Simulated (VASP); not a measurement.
# WSe2 in VASP: further runs

WSe2 is run at these levels: PBE+D3(BJ); tasks: single point.

All numbers are computed with VASP 6.6.1; they aren't measurements. Logs are shortened: lines on timing, memory, paths and dates and some standing lists are left out, and cuts for length are marked.

### Step 1. The cell of the first run

The cell holds a slab with vacuum, 6 atoms: a = 3.285 Å, b = 3.285 Å, c = 24.239 Å, α = 90.00°, β = 90.00°, γ = 120.00°.

### Step 2. Single point, PBE+D3(BJ)

Input file INCAR:

```
ALGO = Normal
DIPOL = 0.5 0.5 0.420
EDIFF = 1E-6
ENCUT = 520
GGA = PE
IDIPOL = 3
ISIF = 2
ISMEAR = 0
IVDW = 12
LASPH = True
LCHARG = False
LDIPOL = True
LREAL = False
LWAVE = False
NBANDS = 35
NELM = 80
PREC = Accurate
SIGMA = 0.05
```

Input file KPOINTS:

```
k-points
0
Gamma
  9 9 1
```

Input file POSCAR:

```
WSe2
1.0
    3.2854929709      0.0000000000      0.0000000000
   -1.6427464855      2.8453203767      0.0000000000
    0.0000000000      0.0000000000     24.2386466774
Se W
4 2
Direct
    0.3333333333      0.6666666667      0.1856539294
    0.3333333333      0.6666666667      0.3246601777
    0.3333333333      0.6666666667      0.5148523144
    0.3333333333      0.6666666667      0.6538585627
    0.6666666667      0.3333333333      0.2551570536
    0.0000000000      1.0000000000      0.5843554385
```

Potentials or basis: VASP PAW PBE potentials, release 64 (Se, W_sv).

The run is started by

```console
$ cat potpaw_PBE.64/Se/POTCAR potpaw_PBE.64/W_sv/POTCAR > POTCAR
$ mpirun -np 1 vasp_std > vasp.out
```

OUTCAR:

```text
EDIFF = 1E-6
   ENCUT = 520
   GGA = PE
   ISIF = 2
   ISMEAR = 0
   IVDW = 12
   LASPH = True
   LREAL = False
   NELM = 80
   PREC = Accurate
 IVDW          = 12

 ion  position               nearest neighbor table
   1  0.333  0.667  0.186-   5 2.54   5 2.54   5 2.54
   2  0.333  0.667  0.325-   5 2.54   5 2.54   5 2.54
   3  0.333  0.667  0.515-   6 2.54   6 2.54   6 2.54
   4  0.333  0.667  0.654-   6 2.54   6 2.54   6 2.54
   5  0.667  0.333  0.255-   2 2.54   2 2.54   2 2.54   1 2.54   1 2.54   1 2.54
   6  0.000  0.000  0.584-   3 2.54   3 2.54   3 2.54   4 2.54   4 2.54   4 2.54

  LATTYP: Found a hexagonal cell.
 ALAT       =     3.2854929709
 C/A-ratio  =     7.3774763459

  Lattice vectors:

 A1 = (   3.2854929709,   0.0000000000,   0.0000000000)
 A2 = (  -1.6427464855,   2.8453203767,   0.0000000000)
 A3 = (   0.0000000000,   0.0000000000,  24.2386466774)

Analysis of symmetry for initial positions (statically):
=====================================================================
 Subroutine PRICEL returns:
 Original cell was already a primitive cell.

 Routine SETGRP: Setting up the symmetry group for a
 hexagonal supercell.

 Subroutine GETGRP returns: Found 12 space group operations
 (whereof  6 operations were pure point group operations)
 out of a pool of 24 trial point group operations.

The static configuration has the point symmetry C_3v.
 The point group associated with its full space group is D_3d.

Analysis of symmetry for dynamics (positions and initial velocities):
=====================================================================
 Subroutine PRICEL returns:
 Original cell was already a primitive cell.

 Routine SETGRP: Setting up the symmetry group for a
 hexagonal supercell.

 Subroutine GETGRP returns: Found 12 space group operations
 (whereof  6 operations were pure point group operations)
 out of a pool of 24 trial point group operations.

The dynamic configuration has the point symmetry C_3v.
 The point group associated with its full space group is D_3d.

 Subroutine INISYM returns: Found 12 space group operations
 (whereof  6 operations are pure point group operations),
 and found     1 'primitive' translations

----------------------------------------------------------------------------------------

                                     Primitive cell

  volume of cell :     226.5897

  direct lattice vectors                    reciprocal lattice vectors
     3.285492971  0.000000000  0.000000000     0.304368327  0.175727136  0.000000000
    -1.642746486  2.845320377  0.000000000     0.000000000  0.351454271  0.000000000
     0.000000000  0.000000000 24.238646677     0.000000000  0.000000000  0.041256429

  length of vectors
     3.285492971  3.285492971 24.238646677     0.351454271  0.351454271  0.041256429

  position of ions in fractional coordinates (direct lattice)
     0.333333333  0.666666667  0.185653929
     0.333333333  0.666666667  0.324660178
     0.333333333  0.666666667  0.514852314
     0.333333333  0.666666667  0.653858563
     0.666666667  0.333333333  0.255157054
     0.000000000  0.000000000  0.584355438

  ion indices of the primitive-cell ions
   primitive index   ion index
                 1           1
                 2           2
                 3           3
                 4           4
                 5           5
                 6           6

----------------------------------------------------------------------------------------

 KPOINTS: k-points

Automatic generation of k-mesh.
 Grid dimensions read from file:
 generate k-points for:    9    9    1

 Generating k-lattice:

  Cartesian coordinates                     Fractional coordinates (reciprocal lattice)
     0.033818703  0.019525237  0.000000000     0.111111111  0.000000000  0.000000000
     0.000000000  0.039050475  0.000000000     0.000000000  0.111111111  0.000000000
     0.000000000  0.000000000  0.041256429     0.000000000  0.000000000  1.000000000

  Length of vectors
     0.039050475  0.039050475  0.041256429

  Shift w.r.t. Gamma in fractional coordinates (k-lattice)
     0.000000000  0.000000000  0.000000000

 Subroutine IBZKPT returns following result:
 ===========================================

 Found     12 irreducible k-points:

 Following reciprocal coordinates:
            Coordinates               Weight
  0.000000  0.000000  0.000000      1.000000
  0.111111 -0.000000  0.000000      6.000000
  0.222222  0.000000  0.000000      6.000000
  0.333333 -0.000000  0.000000      6.000000
  0.444444  0.000000  0.000000      6.000000
  0.111111  0.111111  0.000000      6.000000
  0.222222  0.111111  0.000000     12.000000
  0.333333  0.111111  0.000000     12.000000
  0.444444  0.111111  0.000000      6.000000
  0.222222  0.222222  0.000000      6.000000
  0.333333  0.222222  0.000000     12.000000
  0.333333  0.333333  0.000000      2.000000
   k-points           NKPTS =     12   k-points in BZ     NKDIM =     12   number of bands    NBANDS=     35
   number of dos      NEDOS =    301   number of ions     NIONS =      6
   total plane-waves  NPLWV = 103680
   dimension x,y,z NGX =    24 NGY =   24 NGZ =  180
   dimension x,y,z NGXF=    48 NGYF=   48 NGZF=  360
   ions per type =               4   2
   NGX,Y,Z   is equivalent  to a cutoff of  12.14, 12.14, 12.35 a.u.
   NGXF,Y,Z  is equivalent  to a cutoff of  24.29, 24.29, 24.69 a.u.
 SYSTEM =  unknown system
   PREC   = accura    normal or accurate (medium, high low for compatibility)
   ISTART =      0    job   : 0-new  1-cont  2-samecut
   ICHARG =      2    charge: 1-file 2-atom 10-const
   ISPIN  =      1    spin polarized calculation?
   LNONCOLLINEAR =      F non collinear calculations
   LSORBIT =      F    spin-orbit coupling
   LASPH  =      T    aspherical Exc in radial PAW
   ENCUT  =  520.0 eV  38.22 Ry    6.18 a.u.   6.11  6.11 45.07*2*pi/ulx,y,z
   NELM   =     80;   NELMIN=  2; NELMDL= -5     # of ELM steps
   EDIFF  = 0.1E-05   stopping-criterion for ELM
   LREAL  =      F    real-space projection
   EDIFFG = 0.1E-04   stopping-criterion for IOM
   NSW    =      0    number of steps for IOM
   IBRION =     -1    ionic relax: 0-MD 1-quasi-New 2-CG
   NFREE  =      0    steps in history (QN), initial steepest desc. (CG)
   ISIF   =      2    stress and relaxation
   ISYM   =      2    0-nonsym 1-usesym 2-fastsym
   POTIM  = 0.5000    time-step for ionic-motion
   TEBEG  =    0.0;   TEEND  =   0.0 temperature during run
   PSTRESS=    0.0 pullay stress
   NELECT =      52.0000    total number of electrons
   NUPDOWN=      -1.0000    fix difference up-down
   EMIN   =  10.00;   EMAX   =-10.00  energy-range for DOS
   EFERMI =   0.00;   METHOD = LEGACY
   ISMEAR =     0;   SIGMA  =   0.05  broadening in eV -4-tet -1-fermi 0-gaus
   EFERMI_NEDOS =   21; number of points for ismear=-14 and -15
   IALGO  =     38    algorithm
   IMIX   =      4    mixing-type and parameters
     AMIX     =   0.40;   BMIX     =  1.00
     AMIX_MAG =   1.60;   BMIX_MAG =  1.00
  volume/ion in A,a.u.               =      37.76       254.85
  Fermi-wavevector in a.u.,A,eV,Ry     =   1.002296  1.894064 13.668371  1.004597
  Thomas-Fermi vector in A             =   2.134774
   LORBIT       =      0    0 simple, 1 ext, 2 COOP (PROOUT), +10 PAW based schemes
   GGA     = PE    functional components
   LHFCALC =     F    Hartree Fock is set to
   AEXX    =    0.0000 exact exchange contribution
   IVDW    =    12    specifies the selected vdW correction
   LEPSILON=     F    determine dielectric tensor
   LRPA    =     F    only Hartree local field effects (RPA)
 non-spin polarized calculation
 Gauss-broadening in eV      SIGMA  =   0.05
  energy-cutoff  :      520.00
  volume of cell :      226.59
 maximum number of plane-waves:      6144
   NGX = 13   NGY = 13   NGZ = 91

 dipolmoment           0.000000      0.000000     -0.000003 electrons x Angstroem

 number of electron      51.9999993 magnetization

 dipolmoment           0.000000      0.000000      0.000002 electrons x Angstroem

 Free energy of the ion-electron system (eV)
  ---------------------------------------------------
  ext. energy  EPLUGINS =         0.00000000
  ---------------------------------------------------
  free energy    TOTEN  =       -43.22561619 eV

  energy without entropy =      -43.22561619  energy(sigma->0) =      -43.22561619

 E-fermi :   1.1157     XC(G=0):  -6.3759

 val. band max:        0.8583846424   @ k =   0.3333   0.3333   0.0000
 cond. band min:       2.5121520143   @ k =   0.2222   0.1111   0.0000
 fundamental gap:      1.6537673719
 Fermi energy:         1.1157378902

 k-point     1 :       0.0000    0.0000    0.0000
  band No.  band energies     occupation
      1     -73.1810      2.00000
      2     -73.1810      2.00000
      3     -37.4263      2.00000
      4     -37.4263      2.00000
      5     -37.2925      2.00000
      6     -37.2925      2.00000
[... 27 lines left out ...]
     34       4.0122      0.00000
     35       5.1088      0.00000

 k-point     2 :       0.1111   -0.0000    0.0000
  band No.  band energies     occupation
      1     -73.1798      2.00000
      2     -73.1798      2.00000
      3     -37.4210      2.00000
      4     -37.4210      2.00000
      5     -37.3203      2.00000
      6     -37.3202      2.00000
[... 27 lines left out ...]
     34       4.1570      0.00000
     35       5.5652      0.00000
[... 340 lines left out ...]
     34       5.5682      0.00000
     35       6.2833      0.00000

 k-point    12 :       0.3333    0.3333    0.0000
  band No.  band energies     occupation
      1     -73.1693      2.00000
      2     -73.1693      2.00000
      3     -37.4669      2.00000
      4     -37.4669      2.00000
      5     -37.4435      2.00000
      6     -37.4435      2.00000
[... 27 lines left out ...]
     34       5.9278      0.00000
     35       6.5801      0.00000

------------------------ aborting loop because EDIFF is reached ----------------------------------------

 vacuum level on the upper side and lower side of the slab       (xc-potential included)        -0.141        -0.141

 Edisp (eV)   -2.16907

 E8    (eV) :    -1.0012

  FORCE on cell =-STRESS in cart. coord.  units (eV):
  Direction    XX          YY          ZZ          XY          YZ          ZX
  --------------------------------------------------------------------------------------
  -------------------------------------------------------------------------------------
  Total       0.06855     0.06855    -0.25576    -0.00000     0.00000    -0.00000
  in kB       0.48470     0.48470    -1.80845    -0.00000     0.00000    -0.00000
  external pressure =       -0.28 kB  Pullay stress =        0.00 kB

 VOLUME and BASIS-vectors are now :
 -----------------------------------------------------------------------------
  energy-cutoff  :      520.00
  volume of cell :      226.59
      direct lattice vectors                 reciprocal lattice vectors
     3.285492971  0.000000000  0.000000000     0.304368327  0.175727136  0.000000000
    -1.642746486  2.845320377  0.000000000     0.000000000  0.351454271  0.000000000
     0.000000000  0.000000000 24.238646677     0.000000000  0.000000000  0.041256429

 POSITION                                       TOTAL-FORCE (eV/Angst)
 -----------------------------------------------------------------------------------
     -0.00000      1.89688      4.50000         0.000000     -0.000000     -0.043175
     -0.00000      1.89688      7.86932         0.000000     -0.000000      0.110717
     -0.00000      1.89688     12.47932         0.000000      0.000000     -0.110717
     -0.00000      1.89688     15.84865         0.000000      0.000000      0.043175
      1.64275      0.94844      6.18466        -0.000000      0.000000      0.021857
      0.00000      0.00000     14.16399         0.000000     -0.000000     -0.021857
 -----------------------------------------------------------------------------------
    total drift:                                0.000000      0.000000      0.000108

  FREE ENERGIE OF THE ION-ELECTRON SYSTEM (eV)
  ---------------------------------------------------
  free  energy   TOTEN  =       -45.3946817362 eV

  energy  without entropy=      -45.3946817362  energy(sigma->0) =      -45.39468174

 vacuum level on the upper side and lower side of the slab         5.814         5.814
```

Run time: 59 s. Hardware: 1 thread of Intel Xeon 6975P-C (Granite Rapids), shared host; peak memory 0.35 GiB.

What came out:

```
Free energy                : -45.3947 eV
Largest force              : 0.111 eV/Å
Band gap on the k mesh     : 1.65 eV (least direct gap 1.67 eV)
Dispersion energy per atom : -0.362 eV
```

Forces in eV/Å, atoms in the order of the input:
```
Se   0.000  0.000 -0.043
Se   0.000  0.000  0.111
Se   0.000  0.000 -0.111
Se   0.000  0.000  0.043
W    0.000  0.000  0.022
W    0.000  0.000 -0.022
```

Caveat: spin-orbit coupling is left out, which moves the levels of the heavy elements.

### Step 3. Single point, PBE+D3(BJ) (layers slid over each other)

Input file INCAR:

```
PREC = Accurate
ENCUT = 520
EDIFF = 1E-7
ISMEAR = 0
SIGMA = 0.05
LREAL = False
LASPH = True
NELM = 60
ALGO = Normal
ISIF = 2
LWAVE = False
LCHARG = True
LDIPOL = True
IDIPOL = 3
DIPOL = 0.5 0.5 0.383
GGA = PE
IVDW = 12
LELF = True
LVHAR = True
LVACPOTAV = True
NBANDS = 35
```

Input file KPOINTS:

```
regular mesh
0
Gamma
  9 9 1
```

Input file POSCAR:

```
WSe2
1.0
    3.2854929709      0.0000000000      0.0000000000
   -1.6427464855      2.8453203767      0.0000000000
    0.0000000000      0.0000000000     24.2386466774
Se W
4 2
Direct
    0.3333333333      0.6666666667      0.1856539294
    0.3333333333      0.6666666667      0.3246601777
    0.6666666667      0.3333333333      0.4405907426
    0.6666666667      0.3333333333      0.5795969909
    0.6666666667      0.3333333333      0.2551570536
    0.3333333333      0.6666666667      0.5100938667
```

Potentials or basis: VASP PAW PBE potentials, release 64 (Se, W_sv).

The run is started by

```console
$ cat potpaw_PBE.64/Se/POTCAR potpaw_PBE.64/W_sv/POTCAR > POTCAR
$ mpirun -np 1 vasp_std > vasp.out
```

Run time: 70 s. Hardware: 1 thread of Intel Xeon 6975P-C (Granite Rapids), shared host; peak memory 0.35 GiB.

The run converged. Its results:

| Quantity | Value |
| --- | --- |
| Free energy | -45.5587 eV |
| Largest force | 0.138 eV/Å |
| Band gap on the k mesh | 1.17 eV (least direct gap 1.59 eV) |
| Dispersion energy per atom | -0.412 eV |

Forces on the atoms (eV/Å):
```
Se   0.000  0.000 -0.029
Se   0.000  0.000 -0.138
Se   0.000  0.000  0.138
Se   0.000  0.000  0.029
W    0.000  0.000 -0.034
W    0.000  0.000  0.034
```

Levels at points of the mesh, in eV from the valence-band top:
```
           k point  band 24  band 25  band 26  band 27  band 28  band 29
(0.00, 0.00, 0.00)    -1.47    -0.90     0.00     2.56     2.56     2.67
```

Caveat: the cell differs from its parent crystal (layers slid over each other); spin-orbit coupling is left out, which moves the levels of the heavy elements.
